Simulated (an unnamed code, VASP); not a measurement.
# PbSO: VASP beside the unnamed code

The input POSCAR:

```
PbSO
1.0
    3.6008601086      0.0000000000      0.0000000000
   -1.8004300543      3.1184363295      0.0000000000
    0.0000000000      0.0000000000     29.3658943288
Pb O S
1 1 1
Direct
    0.0000000000      0.0000000000      0.3136998290
    0.3333333333      0.6666666667      0.3459465917
    0.6666666667      0.3333333333      0.2597875219
```

INCAR.step1

```
SYSTEM = PbSO
PREC = Accurate
ENCUT = 520
EDIFF = 1E-5
ISMEAR = 0
SIGMA = 0.01
LREAL = .False.
LASPH = .True.
NELM = 60
ALGO = Normal
ISIF = 2
LWAVE = .True.
LDIPOL = .True.
IDIPOL = 3
DIPOL = 0.5 0.5 0.306
GGA = PE
NBANDS = 20
```

File INCAR.step2:

```
SYSTEM = PbSO
PREC = Accurate
ENCUT = 520
EDIFF = 1E-6
ISMEAR = 0
SIGMA = 0.01
LREAL = .False.
LASPH = .True.
NELM = 60
ALGO = Normal
ISIF = 2
LWAVE = .False.
LCHARG = .True.
LDIPOL = .True.
IDIPOL = 3
DIPOL = 0.5 0.5 0.306
GGA = PE
LHFCALC = .True.
AEXX = 0.25
PRECFOCK = Normal
LELF = .True.
LVHAR = .True.
LVACPOTAV = .True.
ISTART = 1
NBANDS = 20
```

File KPOINTS:

```
regular mesh
0
Gamma
  6 6 1
  0 0 0
```

Input for the unnamed code:

```yaml
crystal:
  lattice:
    - [3.6008601086, 0.0, 0.0]
    - [-1.8004300543, 3.1184363295, 0.0]
    - [0.0, 0.0, 29.3658943288]
  atoms:
    - { symbol: Pb, position: [0.0, 0.0, 0.313699829] }
    - { symbol: O, position: [0.3333333333, 0.6666666667, 0.3459465917] }
    - { symbol: S, position: [0.6666666667, 0.3333333333, 0.2597875219] }
  periodic: [true, true, false]
kpoints:
  mp_grid: { grid: [6, 6, 1] }
  band_path:
    path: [[0.0, 0.0, 0.0], [0.5, 0.0, 0.0], [0.3333333333, 0.3333333333, 0.0]]
    npoints: 1
hamiltonian:
  xc: pbe0
scf:
  occupations: { method: fixed }
  n_extra_bands: 4
output:
  forces: true
  stress: true
  eigenvalues: true
  write_density: true
  write_potential: true
  elf: true
  volumetric_format: npy
```

Alike in both runs: task single point; functional PBE0; k mesh 6 × 6 × 1; no spin polarisation.

|  | VASP | unnamed code |
| --- | --- | --- |
| version | VASP 6.6.1 | unnamed code |
| potentials or method | VASP PAW PBE potentials, release 64 (Pb_d, O, S) | plane waves, PAW |
| plane-wave cutoff (eV) | 520 | 420 |
| occupations | gaussian, width 0.01 eV | fixed |
| valence electrons in the cell | 26 | 26 |

```csv
,VASP,unnamed code,unnamed code less VASP
gap on the k mesh at the Fermi level (eV),1.60,1.59,-0.006
rms of the force components (eV/Å),0.145,0.144,-0.0011
```

Atom by atom the forces differ by 0.020 eV/Å (rms over components). The unnamed code's warnings: stress exchange threshold loose, stress scf threshold loose, xc potential rough in thin density.

Neither program's run includes spin-orbit coupling.

Cost of the runs:

- unnamed code: 119 s of wall time on 4 threads of an Arm Neoverse V2, started by `dft run input.yaml --threads 4 --pin off --max-ram 5529MiB --backend cpu --events-out ev --progress --plain --runs-dir out`.

Each run was timed once on a host shared with other jobs, which can slow it. A time includes anything else that the run computed. The unnamed code was a development build. These times show the scale of the cost.
